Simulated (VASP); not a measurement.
YbCu4Ni, 6 atoms in the cell. The structure is cubic, space group F-43m (No. 216). Conventional cell: a = 6.843 Å, b = 6.843 Å, c = 6.843 Å, α = 90.00°, β = 90.00°, γ = 90.00°. Within 3.2 Å of Cu (site symmetry 3m) lie 6 Cu at 2.40 to 2.44 Å and 3 Ni at 2.84 Å and 3 Yb at 2.84 Å. Within 3.7 Å of Ni (site symmetry -43m) lie 12 Cu at 2.84 Å and 4 Yb at 2.96 Å. Yb (site symmetry -43m) has 12 Cu at 2.84 Å and 4 Ni at 2.96 Å within 3.7 Å. 

| Quantity | Value |
| --- | --- |
| Program | VASP 6.6.1 |
| Task | single point |
| Functional | r2SCAN |
| Potentials or basis | VASP PAW PBE potentials, release 64 (Cu, Ni, Yb) |
| Cutoff | 800 eV |
| k mesh | 6 × 6 × 6 |
| Occupations | fermi-dirac, width 0.1 eV |
| Spin | no spin polarisation |
| Dipole correction | no |
| Second try | not_converged |
| Further INCAR settings | ALGO = All; EDIFF = 1e-06; NBANDS = 48 |

Potentials or basis: VASP PAW PBE potentials, release 64 (Cu, Ni, Yb).

The run is started by

```bash
$ cat potpaw_PBE.64/Cu/POTCAR potpaw_PBE.64/Ni/POTCAR potpaw_PBE.64/Yb/POTCAR > POTCAR
$ cp INCAR.step1 INCAR
$ mpirun -np 4 vasp_std > vasp.out
$ cp INCAR.step2 INCAR
$ mpirun -np 4 vasp_std > vasp.out
```

Hardware: 4 MPI ranks on Intel(R) Xeon(R) Platinum 8559C (Emerald Rapids), with other jobs on the host.

Problem. Estimate the wall time of this run.

Solution. Run time: 6.9 min on 4 MPI ranks on Intel(R) Xeon(R) Platinum 8559C (Emerald Rapids), on a shared host, peak memory 0.53 GiB a rank. Counts: k points 16.
